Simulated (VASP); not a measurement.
# PtSe2 (Sudovikovite) (P-3m1) in VASP: a series of runs

PtSe2 (Sudovikovite) is run at these levels: r2SCAN+D3(BJ); tasks: relaxation of shape and atoms at fixed volume.

Everything below comes from runs of VASP 6.6.1. Logs are shortened: lines on timing, memory, paths and dates and some standing lists are left out, and cuts for length are marked.

### 1 The cell of the first run

The structure is trigonal, space group P-3m1 (No. 164). Conventional cell: a = 3.754 Å, b = 3.754 Å, c = 5.273 Å, α = 90.00°, β = 90.00°, γ = 120.00°. Pt (site symmetry -3m) has 6 Se at 2.53 Å within 3.3 Å. Se (site symmetry 3m) has 3 Pt at 2.53 Å within 3.3 Å.

### 2 Relaxation of shape and atoms at fixed volume, r2SCAN+D3(BJ) (volume scaled by 1.020)

POSCAR

```
PtSe2
1.0
    3.7540962924      0.0000000000      0.0000000000
   -1.8770481462      3.2511427575      0.0000000000
    0.0000000000      0.0000000000      5.2728593220
Pt Se
1 2
Direct
    0.0000000000      0.0000000000      0.0000000000
    0.3333333333      0.6666666667      0.2473673332
    0.6666666667      0.3333333333      0.7526326668
```

INCAR.step1

```
ALGO = Normal ; EDIFF = 1E-4
ENCUT = 600 ; GGA = PE
ISMEAR = 0 ; LASPH = T
LCHARG = F ; LREAL = F
LWAVE = T ; NELM = 60
PREC = Accurate ; SIGMA = 0.05
```

INCAR.step2

```
ALGO = Normal ; EDIFF = 1E-6
EDIFFG = -0.01 ; ENCUT = 600
IBRION = 2 ; ISIF = 4
ISMEAR = 0 ; ISTART = 1
IVDW = 12 ; LASPH = T
LCHARG = F ; LMIXTAU = T
LREAL = F ; LWAVE = F
METAGGA = R2SCAN ; NELM = 60
NSW = 60 ; PREC = Accurate
SIGMA = 0.05 ; VDW_A1 = 0.49484001
VDW_A2 = 5.73083694 ; VDW_S6 = 1.0
VDW_S8 = 0.78981345
```

KPOINTS

```
k-points
0
Gamma
  10 10 8
```

Potentials or basis: VASP PAW PBE potentials, release 64 (Pt, Se).

Launch:

```sh
$ cat potpaw_PBE.64/Pt/POTCAR potpaw_PBE.64/Se/POTCAR > POTCAR
$ cp INCAR.step1 INCAR
$ mpirun -np 1 vasp_std > vasp.out
$ cp INCAR.step2 INCAR
$ mpirun -np 1 vasp_std > vasp.out
```

OUTCAR:

```text
EDIFF = 1E-6
   EDIFFG = -0.01
   ENCUT = 600
   IBRION = 2
   ISIF = 4
   ISMEAR = 0
   ISTART = 1
   IVDW = 12
   LASPH = T
   LREAL = F
   METAGGA = R2SCAN
   NELM = 60
   NSW = 60
   PREC = Accurate
 IVDW          = 12

 ion  position               nearest neighbor table
   1  0.000  0.000  0.000-   2 2.53   3 2.53   3 2.53   2 2.53   3 2.53   2 2.53
   2  0.333  0.667  0.247-   1 2.53   1 2.53   1 2.53
   3  0.667  0.333  0.753-   1 2.53   1 2.53   1 2.53

  LATTYP: Found a hexagonal cell.
 ALAT       =     3.7540962924
 C/A-ratio  =     1.4045615539

  Lattice vectors:

 A1 = (   3.7540962924,   0.0000000000,   0.0000000000)
 A2 = (  -1.8770481462,   3.2511427575,   0.0000000000)
 A3 = (   0.0000000000,   0.0000000000,   5.2728593220)

Analysis of symmetry for initial positions (statically):
=====================================================================
 Subroutine PRICEL returns:
 Original cell was already a primitive cell.

 Routine SETGRP: Setting up the symmetry group for a
 hexagonal supercell.

 Subroutine GETGRP returns: Found 12 space group operations
 (whereof 12 operations were pure point group operations)
 out of a pool of 24 trial point group operations.

The static configuration has the point symmetry D_3d.

Analysis of symmetry for dynamics (positions and initial velocities):
=====================================================================
 Subroutine PRICEL returns:
 Original cell was already a primitive cell.

 Routine SETGRP: Setting up the symmetry group for a
 hexagonal supercell.

 Subroutine GETGRP returns: Found 12 space group operations
 (whereof 12 operations were pure point group operations)
 out of a pool of 24 trial point group operations.

The dynamic configuration has the point symmetry D_3d.

 Subroutine INISYM returns: Found 12 space group operations
 (whereof 12 operations are pure point group operations),
 and found     1 'primitive' translations

----------------------------------------------------------------------------------------

                                     Primitive cell

  volume of cell :      64.3558

  direct lattice vectors                    reciprocal lattice vectors
     3.754096292  0.000000000  0.000000000     0.266375693  0.153792078  0.000000000
    -1.877048146  3.251142757  0.000000000     0.000000000  0.307584156  0.000000000
     0.000000000  0.000000000  5.272859322     0.000000000  0.000000000  0.189650423

  length of vectors
     3.754096292  3.754096292  5.272859322     0.307584156  0.307584156  0.189650423

  position of ions in fractional coordinates (direct lattice)
     0.000000000  0.000000000  0.000000000
     0.333333333  0.666666667  0.247367333
     0.666666667  0.333333333  0.752632667

  ion indices of the primitive-cell ions
   primitive index   ion index
                 1           1
                 2           2
                 3           3

----------------------------------------------------------------------------------------

 KPOINTS: k-points

Automatic generation of k-mesh.
 Grid dimensions read from file:
 generate k-points for:   10   10    8

 Generating k-lattice:

  Cartesian coordinates                     Fractional coordinates (reciprocal lattice)
     0.026637569  0.015379208  0.000000000     0.100000000 -0.000000000  0.000000000
     0.000000000  0.030758416  0.000000000     0.000000000  0.100000000  0.000000000
     0.000000000  0.000000000  0.023706303     0.000000000  0.000000000  0.125000000

  Length of vectors
     0.030758416  0.030758416  0.023706303

  Shift w.r.t. Gamma in fractional coordinates (k-lattice)
     0.000000000  0.000000000  0.000000000

 Subroutine IBZKPT returns following result:
 ===========================================

 Found     94 irreducible k-points:

 Following reciprocal coordinates:
            Coordinates               Weight
  0.000000  0.000000  0.000000      1.000000
  0.100000  0.000000  0.000000      6.000000
  0.200000  0.000000  0.000000      6.000000
  0.300000  0.000000  0.000000      6.000000
  0.400000  0.000000  0.000000      6.000000
  0.500000  0.000000  0.000000      3.000000
[... 16 lines left out ...]
  0.000000  0.400000  0.125000      6.000000
  0.500000  0.000000  0.125000      6.000000
 [... further k-points ...]
   k-points           NKPTS =     94   k-points in BZ     NKDIM =     94   number of bands    NBANDS=     15
   number of dos      NEDOS =    301   number of ions     NIONS =      3
   total plane-waves  NPLWV =  37800
   dimension x,y,z NGX =    30 NGY =   30 NGZ =   42
   dimension x,y,z NGXF=    60 NGYF=   60 NGZF=   84
   ions per type =               1   2
   NGX,Y,Z   is equivalent  to a cutoff of  13.29, 13.29, 13.24 a.u.
   NGXF,Y,Z  is equivalent  to a cutoff of  26.57, 26.57, 26.48 a.u.
 SYSTEM =  unknown system
   PREC   = accura    normal or accurate (medium, high low for compatibility)
   ISTART =      1    job   : 0-new  1-cont  2-samecut
   ICHARG =      0    charge: 1-file 2-atom 10-const
   ISPIN  =      1    spin polarized calculation?
   LNONCOLLINEAR =      F non collinear calculations
   LSORBIT =      F    spin-orbit coupling
   LASPH  =      T    aspherical Exc in radial PAW
   ENCUT  =  600.0 eV  44.10 Ry    6.64 a.u.   7.50  7.50 10.53*2*pi/ulx,y,z
   NELM   =     60;   NELMIN=  2; NELMDL=  0     # of ELM steps
   EDIFF  = 0.1E-05   stopping-criterion for ELM
   LREAL  =      F    real-space projection
   EDIFFG = -.1E-01   stopping-criterion for IOM
   NSW    =     60    number of steps for IOM
   IBRION =      2    ionic relax: 0-MD 1-quasi-New 2-CG
   NFREE  =      1    steps in history (QN), initial steepest desc. (CG)
   ISIF   =      4    stress and relaxation
   ISYM   =      2    0-nonsym 1-usesym 2-fastsym
   POTIM  = 0.5000    time-step for ionic-motion
   TEBEG  =    0.0;   TEEND  =   0.0 temperature during run
   PSTRESS=    0.0 pullay stress
   NELECT =      22.0000    total number of electrons
   NUPDOWN=      -1.0000    fix difference up-down
   EMIN   =  10.00;   EMAX   =-10.00  energy-range for DOS
   EFERMI =   0.00;   METHOD = LEGACY
   ISMEAR =     0;   SIGMA  =   0.05  broadening in eV -4-tet -1-fermi 0-gaus
   EFERMI_NEDOS =   21; number of points for ismear=-14 and -15
   IALGO  =     38    algorithm
   IMIX   =      4    mixing-type and parameters
     AMIX     =   0.40;   BMIX     =  1.00
     AMIX_MAG =   1.60;   BMIX_MAG =  1.00
  volume/ion in A,a.u.               =      21.45       144.76
  Fermi-wavevector in a.u.,A,eV,Ry     =   1.144686  2.163144 17.827808  1.310307
  Thomas-Fermi vector in A             =   2.281377
   LORBIT       =      0    0 simple, 1 ext, 2 COOP (PROOUT), +10 PAW based schemes
   METAGGA = R2SCAN    functional components
   LHFCALC =     F    Hartree Fock is set to
   AEXX    =    0.0000 exact exchange contribution
   IVDW    =    12    specifies the selected vdW correction
   LEPSILON=     F    determine dielectric tensor
   LRPA    =     F    only Hartree local field effects (RPA)
 conjugate gradient relaxation of ions
 non-spin polarized calculation
 Gauss-broadening in eV      SIGMA  =   0.05
  energy-cutoff  :      600.00
  volume of cell :       64.36
 maximum number of plane-waves:      2180
 NGX is ok and might be reduce to    30
   NGX = 15   NGY = 15   NGZ = 21

--------------------------------------- Ionic step        1  -------------------------------------------

 number of electron      22.0000003 magnetization

 Free energy of the ion-electron system (eV)
  ---------------------------------------------------
  ext. energy  EPLUGINS =         0.00000000
  ---------------------------------------------------
  free energy    TOTEN  =       -81.47182746 eV

  energy without entropy =      -81.47145302  energy(sigma->0) =      -81.47164024

------------------------ aborting loop because EDIFF is reached ----------------------------------------

 Edisp (eV)   -0.63310

 E8    (eV) :    -0.2104

  FORCE on cell =-STRESS in cart. coord.  units (eV):
  Direction    XX          YY          ZZ          XY          YZ          ZX
  --------------------------------------------------------------------------------------
  -------------------------------------------------------------------------------------
  Total      -1.03575    -1.03575    -0.72280     0.00000     0.00000     0.00000
  in kB     -25.78574   -25.78574   -17.99455     0.00000     0.00000     0.00000
  external pressure =      -23.19 kB  Pullay stress =        0.00 kB

 VOLUME and BASIS-vectors are now :
 -----------------------------------------------------------------------------
  energy-cutoff  :      600.00
  volume of cell :       64.36
      direct lattice vectors                 reciprocal lattice vectors
     3.754096292  0.000000000  0.000000000     0.266375693  0.153792078  0.000000000
    -1.877048146  3.251142757  0.000000000     0.000000000  0.307584156  0.000000000
     0.000000000  0.000000000  5.272859322     0.000000000  0.000000000  0.189650423
[... 165 lines left out ...]
 POSITION                                       TOTAL-FORCE (eV/Angst)
 -----------------------------------------------------------------------------------
      0.00000      0.00000      0.00000        -0.000000      0.000000      0.000000
     -0.00000      2.15501      1.29618         0.000000      0.000000      0.018324
      1.86629      1.07751      4.03761        -0.000000     -0.000000     -0.018324
 -----------------------------------------------------------------------------------
    total drift:                                0.000000     -0.000000     -0.000000

  FREE ENERGIE OF THE ION-ELECTRON SYSTEM (eV)
  ---------------------------------------------------
  free  energy   TOTEN  =       -82.1120524395 eV

  energy  without entropy=      -82.1119072958  energy(sigma->0) =      -82.11197987

--------------------------------------- Ionic step        6  -------------------------------------------

 number of electron      22.0000000 magnetization

 Free energy of the ion-electron system (eV)
  ---------------------------------------------------
  ext. energy  EPLUGINS =         0.00000000
  ---------------------------------------------------
  free energy    TOTEN  =       -81.47956131 eV

  energy without entropy =      -81.47941892  energy(sigma->0) =      -81.47949011

 E-fermi :   5.6812     XC(G=0): -10.9168

 val. band max:        5.5482099369   @ k =   0.1000   0.0000   0.0000
 cond. band min:       5.7054384817   @ k =   0.0000   0.0000   0.0000
 fundamental gap:      0.1572285448
 Fermi energy:         5.6811855958

 k-point     1 :       0.0000    0.0000    0.0000
  band No.  band energies     occupation
      1     -10.3409      2.00000
      2      -7.8332      2.00000
      3      -1.5239      2.00000
      4      -0.8590      2.00000
      5      -0.8590      2.00000
      6       1.5031      2.00000
      7       1.5031      2.00000
      8       2.9003      2.00000
      9       4.5324      2.00000
     10       4.5324      2.00000
     11       5.7054      0.49273
     12       7.3035      0.00000
     13       7.3035      0.00000
     14      10.0120      0.00000
     15      10.1950      0.00000
[... 397 lines left out ...]
 k-point    24 :       0.5000    0.0000    0.1250
  band No.  band energies     occupation
      1      -8.5974      2.00000
      2      -8.4494      2.00000
      3      -1.8201      2.00000
      4      -0.3019      2.00000
      5       0.1716      2.00000
      6       1.0581      2.00000
      7       1.9985      2.00000
      8       2.0158      2.00000
      9       2.2287      2.00000
     10       2.3335      2.00000
     11       2.7614      2.00000
     12       6.6841      0.00000
     13       7.6977      0.00000
     14      10.2359      0.00000
     15      11.5350      0.00000

 [... further k-points ...]

------------------------ aborting loop because EDIFF is reached ----------------------------------------

 Edisp (eV)   -0.63264

 E8    (eV) :    -0.2101

  FORCE on cell =-STRESS in cart. coord.  units (eV):
  Direction    XX          YY          ZZ          XY          YZ          ZX
  --------------------------------------------------------------------------------------
  -------------------------------------------------------------------------------------
  Total      -0.16624    -0.16624    -0.16505     0.00000     0.00000     0.00000
  in kB      -4.13865    -4.13865    -4.10903     0.00000     0.00000     0.00000
  external pressure =       -4.13 kB  Pullay stress =        0.00 kB

 VOLUME and BASIS-vectors are now :
 -----------------------------------------------------------------------------
  energy-cutoff  :      600.00
  volume of cell :       64.36
      direct lattice vectors                 reciprocal lattice vectors
     3.727511061  0.000000000  0.000000000     0.268275529  0.154888949 -0.000000000
    -1.863755530  3.228119271  0.000000000    -0.000000000  0.309777897 -0.000000000
     0.000000000  0.000000000  5.348341369     0.000000000 -0.000000000  0.186973854

 POSITION                                       TOTAL-FORCE (eV/Angst)
 -----------------------------------------------------------------------------------
      0.00000      0.00000      5.34834        -0.000000     -0.000000      0.000000
     -0.00000      2.15208      1.30007         0.000000      0.000000      0.002781
      1.86376      1.07604      4.04827        -0.000000     -0.000000     -0.002781
 -----------------------------------------------------------------------------------
    total drift:                               -0.000000      0.000000     -0.000000

  FREE ENERGIE OF THE ION-ELECTRON SYSTEM (eV)
  ---------------------------------------------------
  free  energy   TOTEN  =       -82.1121971946 eV

  energy  without entropy=      -82.1120548021  energy(sigma->0) =      -82.11212600

 reached required accuracy - stopping structural energy minimisation
```

It took 20 min on 1 thread of Intel Xeon 6975P-C, shared host; peak memory 0.31 GiB.

Results:

* Free energy: -82.1122 eV
* Energy gained by relaxing: 2.4 meV/atom
* Ionic steps: 6
* Pressure after relaxing: -0.4 GPa
* Dispersion energy per atom: -0.211 eV

Forces on the atoms (eV/Å):
```
Pt   0.000  0.000  0.000
Se   0.000  0.000  0.003
Se   0.000  0.000 -0.003
```

Step by step:
```csv
step,energy change (eV),largest force (eV/Å),pressure (GPa),volume (Å³)
1,0.0000,0.2155,-2.32,64.36
2,-0.0044,0.1052,-1.59,64.36
3,-0.0064,0.0214,-0.76,64.36
4,-0.0064,0.0401,-0.64,64.36
5,-0.0071,0.0183,-0.50,64.36
6,-0.0073,0.0028,-0.41,64.36
```

Final structure:
```yaml
crystal:
  lattice:
    - [3.72751, 0.00000, 0.00000]
    - [-1.86376, 3.22812, 0.00000]
    - [0.00000, 0.00000, 5.34834]
  atoms:
    - { symbol: Pt, position: [0.00000, 0.00000, 0.00000] }
    - { symbol: Se, position: [0.33333, 0.66667, 0.24308] }
    - { symbol: Se, position: [0.66667, 0.33333, 0.75692] }
```

Levels at points of the mesh, in eV from the Fermi level:
```tsv
k point	band 8	band 9	band 10	band 11	band 12	band 13	band 14	band 15
(0.00, 0.00, 0.00)	-2.78	-1.15	-1.15	0.02	1.62	1.62	4.33	4.51
(0.50, 0.00, 0.00)	-3.62	-3.56	-3.42	-3.11	0.82	2.17	4.81	6.11
(0.00, 0.00, 0.50)	-2.94	-1.91	-1.45	-1.45	2.21	2.21	5.16	6.46
(0.50, 0.00, 0.50)	-3.67	-3.36	-2.93	-1.69	1.18	1.59	4.44	5.18
```

Caveat: the cell differs from its parent crystal (volume scaled by 1.020); the PAW data sets were made with another functional, which shifts forces and pressure a little; spin-orbit coupling is left out, which moves the levels of the heavy elements; pairwise dispersion overbinds metals, which lowers pressure and volume.

### 3 Relaxation of shape and atoms at fixed volume, r2SCAN+D3(BJ) (volume scaled by 1.040)

POSCAR

```
PtSe2
1.0
    3.7511049350      0.0000000000      0.0000000000
   -1.8755524675      3.2485521660      0.0000000000
    0.0000000000      0.0000000000      5.3848268297
Pt Se
1 2
Direct
    0.0000000000      0.0000000000      0.0000000000
    0.3333333333      0.6666666667      0.2429452067
    0.6666666667      0.3333333333      0.7570547933
```

INCAR.step1

```
SYSTEM = PtSe2
  PREC = Accurate
  ENCUT = 600
  ISMEAR = 0
  SIGMA = 0.05
  LREAL = .FALSE.
  LASPH = .TRUE.
  NELM = 60
  GGA = PE
  ALGO = Normal
  EDIFF = 1E-4
  LWAVE = .TRUE.
  LCHARG = .FALSE.
```

INCAR.step2

```
SYSTEM = PtSe2
  PREC = Accurate
  ENCUT = 600
  EDIFF = 1E-7
  ISMEAR = 0
  SIGMA = 0.05
  LREAL = .FALSE.
  LASPH = .TRUE.
  NELM = 60
  ALGO = Normal
  ISIF = 4
  LWAVE = .FALSE.
  LCHARG = .FALSE.
  METAGGA = R2SCAN
  LMIXTAU = .TRUE.
  IVDW = 12
  VDW_S6 = 1.0
  VDW_S8 = 0.78981345
  VDW_A1 = 0.49484001
  VDW_A2 = 5.73083694
  IBRION = 2
  NSW = 60
  EDIFFG = -0.01
  ISTART = 1
```

KPOINTS

```
regular mesh
0
G
  10 10 8
  0 0 0
```

Potentials or basis: VASP PAW PBE potentials, release 64 (Pt, Se).

Launch:

```sh
$ cat potpaw_PBE.64/Pt/POTCAR potpaw_PBE.64/Se/POTCAR > POTCAR
$ cp INCAR.step1 INCAR
$ mpirun -np 1 vasp_std > vasp.out
$ cp INCAR.step2 INCAR
$ mpirun -np 1 vasp_std > vasp.out
```

It took 14 min on 1 thread of Intel Xeon 6975P-C (Granite Rapids), shared host; peak memory 0.32 GiB.

The run converged. Its results:

```
Free energy                  : -82.1078 eV
Energy gained by relaxing    : 2.5 meV/atom
Ionic steps                  : 6
Pressure after relaxing      : -0.7 GPa
Largest force after relaxing : 0.005 eV/Å
Band gap on the k mesh       : 0.20 eV, indirect (least direct gap 0.82 eV)
Dispersion energy per atom   : -0.207 eV
```

Forces on the atoms (eV/Å):
```
Pt   0.000  0.000  0.000
Se   0.000  0.000  0.005
Se   0.000  0.000 -0.005
```

Step by step:
| step | energy change (eV) | largest force (eV/Å) | pressure (GPa) | volume (Å³) |
| --- | --- | --- | --- | --- |
| 1 | 0.0000 | 0.2178 | -2.63 | 65.62 |
| 2 | -0.0045 | 0.1071 | -1.90 | 65.62 |
| 3 | -0.0065 | 0.0213 | -1.06 | 65.62 |
| 4 | -0.0065 | 0.0395 | -0.94 | 65.62 |
| 5 | -0.0073 | 0.0181 | -0.82 | 65.62 |
| 6 | -0.0074 | 0.0052 | -0.74 | 65.62 |

Final structure:
```xyz
3
Lattice="3.7253 0.0000 0.0000 -1.8627 3.2262 0.0000 0.0000 0.0000 5.4597" Properties=species:S:1:pos:R:3 pbc="T T T"
Pt    3.7253    0.0000    0.0000
Se    0.0000    2.1508    1.3031
Se    1.8627    1.0754    4.1566
```

Levels at points of the mesh, in eV from the valence-band top:
```tsv
k point	band 7	band 8	band 9	band 10	band 11	band 12	band 13	band 14	band 15
(0.00, 0.00, 0.00)	-4.05	-2.65	-1.02	-1.02	0.00	1.82	1.82	4.56	4.58
(0.50, 0.00, 0.00)	-3.53	-3.43	-3.39	-3.22	-2.98	1.00	2.24	4.85	6.16
(0.00, 0.00, 0.50)	-4.06	-2.76	-1.82	-1.27	-1.27	2.30	2.30	5.25	6.49
(0.50, 0.00, 0.50)	-3.55	-3.54	-3.22	-2.81	-1.66	1.39	1.71	4.45	5.31
```

Caveat: the cell differs from its parent crystal (volume scaled by 1.040); the PAW data sets were made with another functional, which shifts forces and pressure a little; spin-orbit coupling is left out, which moves the levels of the heavy elements.
